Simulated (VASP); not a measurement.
# InAsS3 (R3m) in VASP: relaxation of cell and atoms with PBE

Aim: the relaxation of cell and atoms of InAsS3 with PBE.

Everything below comes from runs of VASP 6.6.1. Logs are shortened: lines on timing, memory, paths and dates and some standing lists are left out, and cuts for length are marked.

### Step 1. The cell of the first run

Symmetry: R3m, No. 160, trigonal system. The conventional cell has a = 7.204 Å, b = 7.204 Å, c = 11.095 Å, α = 90.00°, β = 90.00°, γ = 120.00°. In (site symmetry 3m) has 3 S at 2.47 Å within 3.3 Å. Within 3.0 Å of As (site symmetry 3m) lie 3 S at 2.28 Å. Within 3.0 Å of S (site symmetry m) lie 1 As at 2.28 Å and 1 In at 2.47 Å.

The cell was generated, and may not be a known phase.

### Step 2. Relaxation of cell and atoms, PBE

The input, INCAR:

```
ALGO = Normal
EDIFF = 1E-7
EDIFFG = -0.01
ENCUT = 500
GGA = PE
GGA_COMPAT = False
IBRION = 2
ISIF = 3
ISMEAR = 0
LASPH = True
LCHARG = False
LREAL = False
LWAVE = False
NELM = 120
NELMIN = 4
NSW = 100
PREC = Accurate
SIGMA = 0.01
```

The input, KPOINTS:

```
k-points
0
Gamma
  6 6 6
```

The input, POSCAR:

```
InAsS3
1.0
    3.6021064116      2.0796771064      3.6982399885
   -3.6021064116      2.0796771064      3.6982399885
    0.0000000000     -4.1593542128      3.6982399885
In As S
1 1 3
Direct
    0.8570801088      0.8570801088      0.8570801088
    0.5467005413      0.5467005413      0.5467005413
    0.5863144106      0.5863144106      0.1286948287
    0.1286948287      0.5863144106      0.5863144106
    0.5863144106      0.1286948287      0.5863144106
```

Potentials or basis: VASP PAW PBE potentials, release 64 (In_d, As, S).

Launch:

```
cat potpaw_PBE.64/In_d/POTCAR potpaw_PBE.64/As/POTCAR potpaw_PBE.64/S/POTCAR > POTCAR
mpirun -np 1 vasp_std > vasp.out
```

OUTCAR:

```text
EDIFF = 1E-7
   EDIFFG = -0.01
   ENCUT = 500
   GGA = PE
   IBRION = 2
   ISIF = 3
   ISMEAR = 0
   LASPH = True
   LREAL = False
   NELM = 120
   NELMIN = 4
   NSW = 100
   PREC = Accurate

 ion  position               nearest neighbor table
   1  0.857  0.857  0.857-   4 2.47   5 2.47   3 2.47   2 3.44
   2  0.547  0.547  0.547-   4 2.28   5 2.28   3 2.28   1 3.44
   3  0.586  0.586  0.129-   2 2.28   1 2.47
   4  0.129  0.586  0.586-   2 2.28   1 2.47
   5  0.586  0.129  0.586-   2 2.28   1 2.47

  LATTYP: Found a trigonal (rhomboedric) cell.
 ALAT       =     5.5657170679
 COS(alpha) =     0.1622762621

  Lattice vectors:

 A1 = (   3.6021064116,   2.0796771064,   3.6982399885)
 A2 = (  -3.6021064116,   2.0796771064,   3.6982399885)
 A3 = (   0.0000000000,  -4.1593542128,   3.6982399885)

Analysis of symmetry for initial positions (statically):
=====================================================================
 Subroutine PRICEL returns:
 Original cell was already a primitive cell.

 Routine SETGRP: Setting up the symmetry group for a
 trigonal (rhombohedral) supercell.

 Subroutine GETGRP returns: Found  6 space group operations
 (whereof  6 operations were pure point group operations)
 out of a pool of 12 trial point group operations.

The static configuration has the point symmetry C_3v.

Analysis of symmetry for dynamics (positions and initial velocities):
=====================================================================
 Subroutine PRICEL returns:
 Original cell was already a primitive cell.

 Routine SETGRP: Setting up the symmetry group for a
 trigonal (rhombohedral) supercell.

 Subroutine GETGRP returns: Found  6 space group operations
 (whereof  6 operations were pure point group operations)
 out of a pool of 12 trial point group operations.

The dynamic configuration has the point symmetry C_3v.

 Subroutine INISYM returns: Found  6 space group operations
 (whereof  6 operations are pure point group operations),
 and found     1 'primitive' translations

----------------------------------------------------------------------------------------

                                     Primitive cell

  volume of cell :     166.2259

  direct lattice vectors                    reciprocal lattice vectors
     3.602106412  2.079677106  3.698239989     0.138807671  0.080140646  0.090132964
    -3.602106412  2.079677106  3.698239989    -0.138807671  0.080140646  0.090132964
     0.000000000 -4.159354213  3.698239989     0.000000000 -0.160281292  0.090132964

  length of vectors
     5.565717068  5.565717068  5.565717068     0.183885953  0.183885953  0.183885953

  position of ions in fractional coordinates (direct lattice)
     0.857080109  0.857080109  0.857080109
     0.546700541  0.546700541  0.546700541
     0.586314411  0.586314411  0.128694829
     0.128694829  0.586314411  0.586314411
     0.586314411  0.128694829  0.586314411

  ion indices of the primitive-cell ions
   primitive index   ion index
                 1           1
                 2           2
                 3           3
                 4           4
                 5           5

----------------------------------------------------------------------------------------

 KPOINTS: k-points

Automatic generation of k-mesh.
 Grid dimensions read from file:
 generate k-points for:    6    6    6

 Generating k-lattice:

  Cartesian coordinates                     Fractional coordinates (reciprocal lattice)
     0.023134612  0.013356774  0.015022161     0.166666667  0.000000000  0.000000000
    -0.023134612  0.013356774  0.015022161     0.000000000  0.166666667  0.000000000
     0.000000000 -0.026713549  0.015022161     0.000000000  0.000000000  0.166666667

  Length of vectors
     0.030647659  0.030647659  0.030647659

  Shift w.r.t. Gamma in fractional coordinates (k-lattice)
     0.000000000  0.000000000  0.000000000

 Subroutine IBZKPT returns following result:
 ===========================================

 Found     32 irreducible k-points:

 Following reciprocal coordinates:
            Coordinates               Weight
  0.000000  0.000000  0.000000      1.000000
  0.166667 -0.000000  0.000000      6.000000
  0.333333 -0.000000  0.000000      6.000000
  0.500000  0.000000  0.000000      3.000000
  0.166667  0.166667 -0.000000      6.000000
  0.333333  0.166667 -0.000000     12.000000
[... 16 lines left out ...]
  0.500000  0.500000  0.166667      6.000000
 -0.333333  0.500000  0.166667     12.000000
 [... further k-points ...]
   k-points           NKPTS =     32   k-points in BZ     NKDIM =     32   number of bands    NBANDS=     22
   number of dos      NEDOS =    301   number of ions     NIONS =      5
   total plane-waves  NPLWV =  74088
   dimension x,y,z NGX =    42 NGY =   42 NGZ =   42
   dimension x,y,z NGXF=    84 NGYF=   84 NGZF=   84
   ions per type =               1   1   3
   NGX,Y,Z   is equivalent  to a cutoff of  12.55, 12.55, 12.55 a.u.
   NGXF,Y,Z  is equivalent  to a cutoff of  25.09, 25.09, 25.09 a.u.
 SYSTEM =  unknown system
   PREC   = accura    normal or accurate (medium, high low for compatibility)
   ISTART =      0    job   : 0-new  1-cont  2-samecut
   ICHARG =      2    charge: 1-file 2-atom 10-const
   ISPIN  =      1    spin polarized calculation?
   LNONCOLLINEAR =      F non collinear calculations
   LSORBIT =      F    spin-orbit coupling
   LASPH  =      T    aspherical Exc in radial PAW
   ENCUT  =  500.0 eV  36.75 Ry    6.06 a.u.  10.15 10.15 10.15*2*pi/ulx,y,z
   NELM   =    120;   NELMIN=  4; NELMDL= -5     # of ELM steps
   EDIFF  = 0.1E-06   stopping-criterion for ELM
   LREAL  =      F    real-space projection
   EDIFFG = -.1E-01   stopping-criterion for IOM
   NSW    =    100    number of steps for IOM
   IBRION =      2    ionic relax: 0-MD 1-quasi-New 2-CG
   NFREE  =      1    steps in history (QN), initial steepest desc. (CG)
   ISIF   =      3    stress and relaxation
   ISYM   =      2    0-nonsym 1-usesym 2-fastsym
   POTIM  = 0.5000    time-step for ionic-motion
   TEBEG  =    0.0;   TEEND  =   0.0 temperature during run
   PSTRESS=    0.0 pullay stress
   NELECT =      36.0000    total number of electrons
   NUPDOWN=      -1.0000    fix difference up-down
   EMIN   =  10.00;   EMAX   =-10.00  energy-range for DOS
   EFERMI =   0.00;   METHOD = LEGACY
   ISMEAR =     0;   SIGMA  =   0.01  broadening in eV -4-tet -1-fermi 0-gaus
   EFERMI_NEDOS =   21; number of points for ismear=-14 and -15
   IALGO  =     38    algorithm
   IMIX   =      4    mixing-type and parameters
     AMIX     =   0.40;   BMIX     =  1.00
     AMIX_MAG =   1.60;   BMIX_MAG =  1.00
  volume/ion in A,a.u.               =      33.25       224.35
  Fermi-wavevector in a.u.,A,eV,Ry     =   0.983126  1.857840 13.150544  0.966538
  Thomas-Fermi vector in A             =   2.114261
   LORBIT       =      0    0 simple, 1 ext, 2 COOP (PROOUT), +10 PAW based schemes
   GGA     = PE    functional components
   LHFCALC =     F    Hartree Fock is set to
   AEXX    =    0.0000 exact exchange contribution
   IVDW    =     0    specifies the selected vdW correction
   LEPSILON=     F    determine dielectric tensor
   LRPA    =     F    only Hartree local field effects (RPA)
 conjugate gradient relaxation of ions
 non-spin polarized calculation
 Gauss-broadening in eV      SIGMA  =   0.01
  energy-cutoff  :      500.00
  volume of cell :      166.23
 maximum number of plane-waves:      4256
 NGX is ok and might be reduce to    42
   NGX = 21   NGY = 21   NGZ = 21

--------------------------------------- Ionic step        1  -------------------------------------------

 number of electron      35.9999989 magnetization

 Free energy of the ion-electron system (eV)
  ---------------------------------------------------
  ext. energy  EPLUGINS =         0.00000000
  ---------------------------------------------------
  free energy    TOTEN  =       -19.68470303 eV

  energy without entropy =      -19.68470303  energy(sigma->0) =      -19.68470303

------------------------ aborting loop because EDIFF is reached ----------------------------------------

  FORCE on cell =-STRESS in cart. coord.  units (eV):
  Direction    XX          YY          ZZ          XY          YZ          ZX
  --------------------------------------------------------------------------------------
  -------------------------------------------------------------------------------------
  Total       -0.0849395     -0.0849395      0.0430928      0.0000000     -0.0000000      0.0000000
  in kB       -0.8186941     -0.8186941      0.4153522      0.0000000     -0.0000000      0.0000000
  external PRESSURE =      -0.4073453 kB  Pullay stress =       0.0000000 kB
[... 297 lines left out ...]
  energy  without entropy=      -19.6849189669  energy(sigma->0) =      -19.68491897

--------------------------------------- Ionic step        9  -------------------------------------------

 number of electron      35.9999989 magnetization

 Free energy of the ion-electron system (eV)
  ---------------------------------------------------
  ext. energy  EPLUGINS =         0.00000000
  ---------------------------------------------------
  free energy    TOTEN  =       -19.68493253 eV

  energy without entropy =      -19.68493253  energy(sigma->0) =      -19.68493253

 E-fermi :   1.3265     XC(G=0):  -7.4390

 val. band max:        1.2343050863   @ k =   0.5000   0.5000   0.5000
 cond. band min:       1.4157450540   @ k =   0.0000   0.0000   0.0000
 fundamental gap:      0.1814399677
 Fermi energy:         1.3264752300

 k-point     1 :       0.0000    0.0000    0.0000
  band No.  band energies     occupation
      1     -13.5367      2.00000
      2     -13.5367      2.00000
      3     -13.4545      2.00000
      4     -13.2381      2.00000
      5     -13.2381      2.00000
      6     -12.9042      2.00000
[... 574 lines left out ...]
      6     -12.4251      2.00000
[... 14 lines left out ...]
     21       4.1124      0.00000
     22       5.3016      0.00000

 [... further k-points ...]
[... 5 lines left out ...]
  --------------------------------------------------------------------------------------
  -------------------------------------------------------------------------------------
  Total        0.0142981      0.0142981     -0.0093070      0.0000000      0.0000000      0.0000000
  in kB        0.1376335      0.1376335     -0.0895887      0.0000000      0.0000000      0.0000000
  external PRESSURE =       0.0618928 kB  Pullay stress =       0.0000000 kB
[... 20 lines left out ...]
  FREE ENERGIE OF THE ION-ELECTRON SYSTEM (eV)
  ---------------------------------------------------
  free  energy   TOTEN  =       -19.6849325287 eV

  energy  without entropy=      -19.6849325287  energy(sigma->0) =      -19.68493253

 reached required accuracy - stopping structural energy minimisation
```

Wall time 16 min (1 thread of Oxide Virtual Turin-like, shared host); peak memory 0.3 GiB.

What came out:

```
Free energy                           : -19.6849 eV
Relaxed volume                        : 33.29 Å³/atom
Relaxed cell                          : a = 5.572 Å, b = 5.572 Å, c = 5.572 Å, α = 80.41°, β = 80.41°, γ = 80.41°
Space group after relaxing (to 0.1 Å) : R3m (No. 160)
Energy gained by relaxing             : 0.0 meV/atom
Ionic steps                           : 9
Pressure after relaxing               : 0.0 GPa
Largest force after relaxing          : 0.010 eV/Å
Band gap on the k mesh                : 0.18 eV (least direct gap 0.35 eV)
```

Forces on the atoms (eV/Å):
```
In   0.000  0.000 -0.005
As   0.000  0.000 -0.010
S    0.000  0.005  0.005
S   -0.005 -0.003  0.005
S    0.005 -0.003  0.005
```

Step by step:
```tsv
step	energy change (eV)	largest force (eV/Å)	pressure (GPa)	volume (Å³)
1	0.0000	0.0118	-0.04	166.23
2	-0.0001	0.0105	0.03	166.02
3	-0.0001	0.0117	0.03	166.01
4	-0.0001	0.0160	0.02	166.11
5	-0.0002	0.0302	0.00	166.17
6	-0.0002	0.0239	0.00	166.26
7	-0.0002	0.0161	0.01	166.36
8	-0.0002	0.0114	0.01	166.56
9	-0.0002	0.0098	0.01	166.44
```

Final structure:
```xyz
5
Lattice="3.5967 2.0766 3.7141 -3.5967 2.0766 3.7141 0.0000 -4.1532 3.7141" Properties=species:S:1:pos:R:3 pbc="T T T"
In    0.0000    0.0000    9.5523
As    0.0000    0.0000    6.0881
S     0.0000    1.9020    4.8336
S    -1.6472   -0.9510    4.8336
S     1.6472   -0.9510    4.8336
```

Caveat: semilocal functionals underestimate gaps, and a narrow one can read as zero; spin-orbit coupling is left out, which moves the levels of the heavy elements. A k mesh can miss the band edges.
